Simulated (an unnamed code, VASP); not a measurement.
## BN: VASP beside the unnamed code

```xyz
4
Lattice="2.5400 0.0000 0.0000 -1.2700 2.1997 0.0000 0.0000 0.0000 6.5980" Properties=species:S:1:pos:R:3 pbc="T T T"
B     0.0000    1.4665    1.6495
B     1.2700    0.7332    4.9485
N     0.0000    1.4665    4.9485
N     1.2700    0.7332    1.6495
```

Alike in both runs: task single point; functional LDA; k mesh 9 × 9 × 4; occupations gaussian, width 0.1 eV; no spin polarisation.

```csv
,VASP,unnamed code
version,VASP 6.6.1,unnamed code
potentials or method,"VASP PAW LDA potentials, release 64 (B, N), cutoff 600 eV","scalar-relativistic, plane waves, PAW"
valence electrons in the cell,16,16
```

|  | VASP | unnamed code | unnamed code less VASP |
| --- | --- | --- | --- |
| gap on the k mesh at the Fermi level (eV) | 4.12 | 4.13 | +0.010 |
| least direct gap on the mesh (eV) | 4.37 | 4.38 | +0.010 |
| pressure (GPa) | -13.8 | -14.2 | -0.42 |
| traceless stress, the component that is largest in VASP (GPa) | 13.08 | 13.74 | +0.657 |

LDA's correlation is that of Perdew and Zunger in VASP and of Perdew and Wang (1992) in the unnamed code.

Time and hardware:

- unnamed code: 0.66 s of wall time on 2 threads of an Intel Xeon Platinum 8375C (Ice Lake), started by `dft run input.yaml --threads 2 --pin off --max-ram 6144MiB --backend cpu --events-out ev --progress --plain --runs-dir out`.

Each run was timed once on a host shared with other jobs, which can slow it. A time includes anything else that the run computed. The unnamed code was a development build. These times show the scale of the cost.
